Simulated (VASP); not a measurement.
Write the native input for VASP 6.6.1 that does the following.

```yaml
Task: electric field gradients
Functional: r2SCAN
Potentials_or_basis: VASP PAW PBE potentials, release 64 (Na_pv, Mo_sv, Cl, O)
Cutoff: 520 eV
k_mesh: 3 × 3 × 5
Occupations: fermi-dirac, width 0.02 eV
Spin: no spin polarisation
Dipole_correction: no
Further_INCAR_settings: LREAL = Auto; ALGO = Normal; EDIFF = 1e-08; NBANDS = 81
```

Crystal: Na3MoClO4.

```
Na Mo Cl O
1.0
     7.49420    0.00000    0.00000
     0.00000    7.49420    0.00000
     0.00000    0.00000    5.34090
Na Mo Cl O
6 2 2 8
Direct
  0.75000 0.75000 0.00000
  0.75000 0.25000 0.00000
  0.25000 0.25000 0.00000
  0.25000 0.75000 0.00000
  0.50000 0.00000 0.63893
  0.00000 0.50000 0.36107
  0.00000 0.00000 0.50000
  0.50000 0.50000 0.50000
  0.50000 0.00000 0.15544
  0.00000 0.50000 0.84456
  0.81027 0.00000 0.70049
  0.50000 0.31027 0.70049
  0.18973 0.00000 0.70049
  0.50000 0.68973 0.70049
  0.31027 0.50000 0.29951
  0.00000 0.18973 0.29951
  0.68973 0.50000 0.29951
  0.00000 0.81027 0.29951
```

The input as run:

POSCAR

```
Na3MoClO4
1.0
    7.4942000000      0.0000000000      0.0000000000
    0.0000000000      7.4942000000      0.0000000000
    0.0000000000      0.0000000000      5.3409000000
Na Mo Cl O
6 2 2 8
Direct
    0.7500000000      0.7500000000      0.0000000000
    0.7500000000      0.2500000000      0.0000000000
    0.2500000000      0.2500000000      0.0000000000
    0.2500000000      0.7500000000      0.0000000000
    0.5000000000      0.0000000000      0.6389324884
    0.0000000000      0.5000000000      0.3610675116
    0.0000000000      0.0000000000      0.5000000000
    0.5000000000      0.5000000000      0.5000000000
    0.5000000000      0.0000000000      0.1554428808
    0.0000000000      0.5000000000      0.8445571192
    0.8102734002      0.0000000000      0.7004933911
    0.5000000000      0.3102734002      0.7004933911
    0.1897265998      0.0000000000      0.7004933911
    0.5000000000      0.6897265998      0.7004933911
    0.3102734002      0.5000000000      0.2995066089
    0.0000000000      0.1897265998      0.2995066089
    0.6897265998      0.5000000000      0.2995066089
    0.0000000000      0.8102734002      0.2995066089
```

INCAR.step1

```
ALGO = Normal ; EDIFF = 1E-4
ENCUT = 520 ; GGA = PE
ISMEAR = -1 ; LASPH = T
LCHARG = F ; LREAL = Auto
LWAVE = T ; NBANDS = 81
NELM = 100 ; PREC = Accurate
SIGMA = 0.02
```

INCAR.step2

```
ALGO = Normal ; EDIFF = 1E-8
ENCUT = 520 ; ISIF = 2
ISMEAR = -1 ; ISTART = 1
LASPH = T ; LCHARG = F
LEFG = T ; LMIXTAU = T
LREAL = Auto ; LWAVE = F
METAGGA = R2SCAN ; NBANDS = 81
NELM = 100 ; PREC = Accurate
SIGMA = 0.02
```

KPOINTS

```
k-points
0
Gamma
  3 3 5
```

Potentials or basis: VASP PAW PBE potentials, release 64 (Na_pv, Mo_sv, Cl, O).

Launch:

```sh
$ cat potpaw_PBE.64/Na_pv/POTCAR potpaw_PBE.64/Mo_sv/POTCAR potpaw_PBE.64/Cl/POTCAR potpaw_PBE.64/O/POTCAR > POTCAR
$ cp INCAR.step1 INCAR
$ mpirun -np 1 vasp_std > vasp.out
$ cp INCAR.step2 INCAR
$ mpirun -np 1 vasp_std > vasp.out
```

Results of the run:

The pressure is -1.2 GPa and the largest force is 0.150 eV/Å. The band gap on the k mesh is 4.73 eV (least direct gap 4.74 eV) and the largest electric field gradient by atom is Na -5.6, +4.4 (each value once); Mo -43.7; Cl -18.4; O +16.1 V/Å².

Caveat: without QUAD_EFG the Cq values of the log hold for a quadrupole moment of 1 mb, not for the nuclei; the PAW data sets were made with another functional, which shifts forces and pressure a little.

Wall time 16 min on 1 thread of Intel(R) Xeon(R) Platinum 8488C (Sapphire Rapids) (shared host), peak memory 0.46 GiB.
